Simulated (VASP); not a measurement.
# Al (Fm-3m) in VASP: single point with r2SCAN

Aim: the single point of Al with r2SCAN.

Everything below comes from runs of VASP 6.6.1. Logs are shortened: lines on timing, memory, paths and dates and some standing lists are left out, and cuts for length are marked.

**1. The cell of the first run**

The structure is cubic, space group Fm-3m (No. 225). Conventional cell: a = 3.992 Å, b = 3.992 Å, c = 3.992 Å, α = 90.00°, β = 90.00°, γ = 90.00°. Al (site symmetry m-3m) has 12 Al at 2.82 Å within 3.7 Å.

**2. Single point, r2SCAN**

POSCAR reads:

```
Al
1.0
    0.0000000000     -1.9960023124     -1.9960023124
    1.9960023124      0.0000000000     -1.9960023124
    1.9960023124     -1.9960023124      0.0000000000
Al
1
Direct
    0.0000000000      0.0000000000      0.0000000000
```

INCAR.step1 reads:

```
SYSTEM = Al
PREC = Accurate ; ENCUT = 550
ISMEAR = 0 ; SIGMA = 0.1
LREAL = .False. ; LASPH = .True.
NELM = 120 ; NBANDS = 8
GGA = PE ; ALGO = Normal
EDIFF = 1E-5 ; LWAVE = .True.
LCHARG = .False. ; GGA_COMPAT = .False.
```

INCAR.step2 reads:

```
SYSTEM = Al
PREC = Accurate ; ENCUT = 550
EDIFF = 1E-6 ; ISMEAR = 0
SIGMA = 0.1 ; LREAL = .False.
LASPH = .True. ; NELM = 120
ALGO = Normal ; ISIF = 2
LWAVE = .False. ; LCHARG = .False.
METAGGA = R2SCAN ; LMIXTAU = .True.
NBANDS = 8 ; ISTART = 1
GGA_COMPAT = .False.
```

KPOINTS reads:

```
Automatic mesh
0
Gamma
  18 18 18
  0 0 0
```

Potentials or basis: VASP PAW PBE potentials, release 64 (Al).

The run is started by

```sh
cat potpaw_PBE.64/Al/POTCAR > POTCAR
cp INCAR.step1 INCAR
mpirun -np 1 vasp_std > vasp.out
cp INCAR.step2 INCAR
mpirun -np 1 vasp_std > vasp.out
```

OUTCAR:

```text
SYSTEM = Al
   PREC = Accurate
   ENCUT = 550
   EDIFF = 1E-6
   ISMEAR = 0
   LREAL = .False.
   LASPH = .True.
   NELM = 120
   ISIF = 2
   METAGGA = R2SCAN
   ISTART = 1

 ion  position               nearest neighbor table
   1  0.000  0.000  0.000-

  LATTYP: Found a face centered cubic cell.
 ALAT       =     3.9920046248

  Lattice vectors:

 A1 = (   0.0000000000,  -1.9960023124,  -1.9960023124)
 A2 = (   1.9960023124,   0.0000000000,  -1.9960023124)
 A3 = (   1.9960023124,  -1.9960023124,   0.0000000000)

Analysis of symmetry for initial positions (statically):
=====================================================================
 Subroutine PRICEL returns:
 Original cell was already a primitive cell.

 Routine SETGRP: Setting up the symmetry group for a
 face centered cubic supercell.

 Subroutine GETGRP returns: Found 48 space group operations
 (whereof 48 operations were pure point group operations)
 out of a pool of 48 trial point group operations.

The static configuration has the point symmetry O_h .

Analysis of symmetry for dynamics (positions and initial velocities):
=====================================================================
 Subroutine PRICEL returns:
 Original cell was already a primitive cell.

 Routine SETGRP: Setting up the symmetry group for a
 face centered cubic supercell.

 Subroutine GETGRP returns: Found 48 space group operations
 (whereof 48 operations were pure point group operations)
 out of a pool of 48 trial point group operations.

The dynamic configuration has the point symmetry O_h .

 Subroutine INISYM returns: Found 48 space group operations
 (whereof 48 operations are pure point group operations),
 and found     1 'primitive' translations

----------------------------------------------------------------------------------------

                                     Primitive cell

  volume of cell :      15.9042

  direct lattice vectors                    reciprocal lattice vectors
     0.000000000 -1.996002312 -1.996002312    -0.250500712 -0.250500712 -0.250500712
     1.996002312  0.000000000 -1.996002312     0.250500712  0.250500712 -0.250500712
     1.996002312 -1.996002312  0.000000000     0.250500712 -0.250500712  0.250500712

  length of vectors
     2.822773541  2.822773541  2.822773541     0.433879960  0.433879960  0.433879960

  position of ions in fractional coordinates (direct lattice)
     0.000000000  0.000000000  0.000000000

  ion indices of the primitive-cell ions
   primitive index   ion index
                 1           1

----------------------------------------------------------------------------------------

 KPOINTS: Automatic mesh

Automatic generation of k-mesh.
 Grid dimensions read from file:
 generate k-points for:   18   18   18

 Generating k-lattice:

  Cartesian coordinates                     Fractional coordinates (reciprocal lattice)
    -0.013916706 -0.013916706 -0.013916706     0.055555556  0.000000000  0.000000000
     0.013916706  0.013916706 -0.013916706     0.000000000  0.055555556  0.000000000
     0.013916706 -0.013916706  0.013916706     0.000000000  0.000000000  0.055555556

  Length of vectors
     0.024104442  0.024104442  0.024104442

  Shift w.r.t. Gamma in fractional coordinates (k-lattice)
     0.000000000  0.000000000  0.000000000

 Subroutine IBZKPT returns following result:
 ===========================================

 Found    195 irreducible k-points:

 Following reciprocal coordinates:
            Coordinates               Weight
  0.000000  0.000000  0.000000      1.000000
  0.055556  0.000000  0.000000      8.000000
  0.111111  0.000000  0.000000      8.000000
  0.166667  0.000000  0.000000      8.000000
  0.222222  0.000000  0.000000      8.000000
  0.277778  0.000000  0.000000      8.000000
[... 16 lines left out ...]
 -0.277778  0.055556  0.000000     24.000000
 -0.222222  0.055556  0.000000     24.000000
 [... further k-points ...]
   k-points           NKPTS =    195   k-points in BZ     NKDIM =    195   number of bands    NBANDS=      8
   number of dos      NEDOS =    301   number of ions     NIONS =      1
   total plane-waves  NPLWV =  13824
   dimension x,y,z NGX =    24 NGY =   24 NGZ =   24
   dimension x,y,z NGXF=    48 NGYF=   48 NGZF=   48
   ions per type =               1
   NGX,Y,Z   is equivalent  to a cutoff of  14.13, 14.13, 14.13 a.u.
   NGXF,Y,Z  is equivalent  to a cutoff of  28.27, 28.27, 28.27 a.u.
 SYSTEM =  Al
   PREC   = accura    normal or accurate (medium, high low for compatibility)
   ISTART =      1    job   : 0-new  1-cont  2-samecut
   ICHARG =      0    charge: 1-file 2-atom 10-const
   ISPIN  =      1    spin polarized calculation?
   LNONCOLLINEAR =      F non collinear calculations
   LSORBIT =      F    spin-orbit coupling
   LASPH  =      T    aspherical Exc in radial PAW
   ENCUT  =  550.0 eV  40.42 Ry    6.36 a.u.   5.40  5.40  5.40*2*pi/ulx,y,z
   NELM   =    120;   NELMIN=  2; NELMDL=  0     # of ELM steps
   EDIFF  = 0.1E-05   stopping-criterion for ELM
   LREAL  =      F    real-space projection
   EDIFFG = 0.1E-04   stopping-criterion for IOM
   NSW    =      0    number of steps for IOM
   IBRION =     -1    ionic relax: 0-MD 1-quasi-New 2-CG
   NFREE  =      0    steps in history (QN), initial steepest desc. (CG)
   ISIF   =      2    stress and relaxation
   ISYM   =      2    0-nonsym 1-usesym 2-fastsym
   POTIM  = 0.5000    time-step for ionic-motion
   TEBEG  =    0.0;   TEEND  =   0.0 temperature during run
   PSTRESS=    0.0 pullay stress
   NELECT =       3.0000    total number of electrons
   NUPDOWN=      -1.0000    fix difference up-down
   EMIN   =  10.00;   EMAX   =-10.00  energy-range for DOS
   EFERMI =   0.00;   METHOD = LEGACY
   ISMEAR =     0;   SIGMA  =   0.10  broadening in eV -4-tet -1-fermi 0-gaus
   EFERMI_NEDOS =   21; number of points for ismear=-14 and -15
   IALGO  =     38    algorithm
   IMIX   =      4    mixing-type and parameters
     AMIX     =   0.40;   BMIX     =  1.00
     AMIX_MAG =   1.60;   BMIX_MAG =  1.00
  volume/ion in A,a.u.               =      15.90       107.33
  Fermi-wavevector in a.u.,A,eV,Ry     =   0.938882  1.774229 11.993520  0.881499
  Thomas-Fermi vector in A             =   2.066138
   LORBIT       =      0    0 simple, 1 ext, 2 COOP (PROOUT), +10 PAW based schemes
   METAGGA = R2SCAN    functional components
   LHFCALC =     F    Hartree Fock is set to
   AEXX    =    0.0000 exact exchange contribution
   IVDW    =     0    specifies the selected vdW correction
   LEPSILON=     F    determine dielectric tensor
   LRPA    =     F    only Hartree local field effects (RPA)
 non-spin polarized calculation
 Gauss-broadening in eV      SIGMA  =   0.10
  energy-cutoff  :      550.00
  volume of cell :       15.90
 maximum number of plane-waves:       486
 NGX is ok and might be reduce to    24

 number of electron       3.0000000 magnetization

 Free energy of the ion-electron system (eV)
  ---------------------------------------------------
  ext. energy  EPLUGINS =         0.00000000
  ---------------------------------------------------
  free energy    TOTEN  =        -6.73693242 eV

  energy without entropy =       -6.73438948  energy(sigma->0) =       -6.73566095

 E-fermi :   8.4084     XC(G=0): -11.0432

 val. band max:        8.3942598387   @ k =  -0.3333   0.4444   0.1111
 cond. band min:       8.4441041972   @ k =  -0.3333   0.3889   0.0556
 fundamental gap:      0.0498443585
 Fermi energy:         8.4084064601

 k-point     1 :       0.0000    0.0000    0.0000
  band No.  band energies     occupation
      1      -3.6959      2.00000
      2      21.9367      0.00000
      3      21.9367      0.00000
      4      21.9367      0.00000
      5      24.1395      0.00000
      6      24.1395      0.00000
      7      24.1395      0.00000
      8      26.0358      0.00000

 k-point     2 :       0.0556    0.0000    0.0000
  band No.  band energies     occupation
      1      -3.6046      2.00000
      2      20.4059      0.00000
      3      21.6805      0.00000
      4      21.6805      0.00000
      5      24.5418      0.00000
      6      24.5418      0.00000
      7      24.5930      0.00000
      8      27.0464      0.00000

 k-point     3 :       0.1111    0.0000    0.0000
  band No.  band energies     occupation
      1      -3.3310      2.00000
      2      18.0241      0.00000
      3      21.2016      0.00000
      4      21.2016      0.00000
      5      24.5666      0.00000
      6      25.4381      0.00000
      7      25.4381      0.00000
      8      27.7676      0.00000

 k-point     4 :       0.1667    0.0000    0.0000
  band No.  band energies     occupation
      1      -2.8761      2.00000
      2      15.6076      0.00000
      3      20.7569      0.00000
      4      20.7569      0.00000
      5      24.3528      0.00000
      6      26.0691      0.00000
      7      26.0691      0.00000
      8      27.0575      0.00000

 k-point     5 :       0.2222    0.0000    0.0000
  band No.  band energies     occupation
      1      -2.2417      2.00000
      2      13.2690      0.00000
      3      20.4219      0.00000
      4      20.4219      0.00000
      5      24.1445      0.00000
      6      25.0730      0.00000
      7      25.0730      0.00000
      8      28.2104      0.00000
[... 177 lines left out ...]
 k-point    22 :      -0.3333    0.0556    0.0000
  band No.  band energies     occupation
      1       0.0001      2.00000
      2       8.3578      1.52539
      3      18.3499      0.00000
      4      21.3506      0.00000
      5      21.6630      0.00000
      6      23.1053      0.00000
      7      24.7716      0.00000
      8      27.8939      0.00000

 k-point    23 :      -0.2778    0.0556    0.0000
  band No.  band energies     occupation
      1      -1.0414      2.00000
      2      10.3990      0.00000
      3      18.3718      0.00000
      4      21.4818      0.00000
      5      22.4781      0.00000
      6      24.0234      0.00000
      7      24.7434      0.00000
      8      28.7519      0.00000

 k-point    24 :      -0.2222    0.0556    0.0000
  band No.  band energies     occupation
      1      -1.9106      2.00000
      2      12.5730      0.00000
      3      18.5476      0.00000
      4      21.6228      0.00000
      5      23.5569      0.00000
      6      24.6905      0.00000
      7      25.2138      0.00000
      8      27.5594      0.00000

 [... further k-points ...]

------------------------ aborting loop because EDIFF is reached ----------------------------------------

  FORCE on cell =-STRESS in cart. coord.  units (eV):
  Direction    XX          YY          ZZ          XY          YZ          ZX
  --------------------------------------------------------------------------------------
  -------------------------------------------------------------------------------------
  Total       -0.0318251     -0.0318251     -0.0318251      0.0000000      0.0000000      0.0000000
  in kB       -3.2060252     -3.2060252     -3.2060252      0.0000000      0.0000000      0.0000000
  external PRESSURE =      -3.2060252 kB  Pullay stress =       0.0000000 kB

 VOLUME and BASIS-vectors are now :
 -----------------------------------------------------------------------------
  energy-cutoff  :      550.00
  volume of cell :       15.90
      direct lattice vectors                 reciprocal lattice vectors
     0.000000000 -1.996002312 -1.996002312    -0.250500712 -0.250500712 -0.250500712
     1.996002312  0.000000000 -1.996002312     0.250500712  0.250500712 -0.250500712
     1.996002312 -1.996002312  0.000000000     0.250500712 -0.250500712  0.250500712

 POSITION                                       TOTAL-FORCE (eV/Angst)
 -----------------------------------------------------------------------------------
      0.00000      0.00000      0.00000        -0.000000      0.000000      0.000000
 -----------------------------------------------------------------------------------
    total drift:                               -0.000000     -0.000000     -0.000000

  FREE ENERGIE OF THE ION-ELECTRON SYSTEM (eV)
  ---------------------------------------------------
  free  energy   TOTEN  =        -6.7369324239 eV

  energy  without entropy=       -6.7343894822  energy(sigma->0) =       -6.73566095
```

It took 62 s on 1 thread of Intel Xeon (Emerald Rapids), shared host; peak memory 0.15 GiB.

Results:

```
Free energy            : -6.7369 eV
Pressure               : -0.3 GPa
Band gap on the k mesh : zero (an odd number of electrons rules out a gap without spin polarisation)
```

Caveat: the PAW data sets were made with another functional, which shifts forces and pressure a little.

The gap in the log of VASP goes by the Fermi energy; the results here count the filled bands.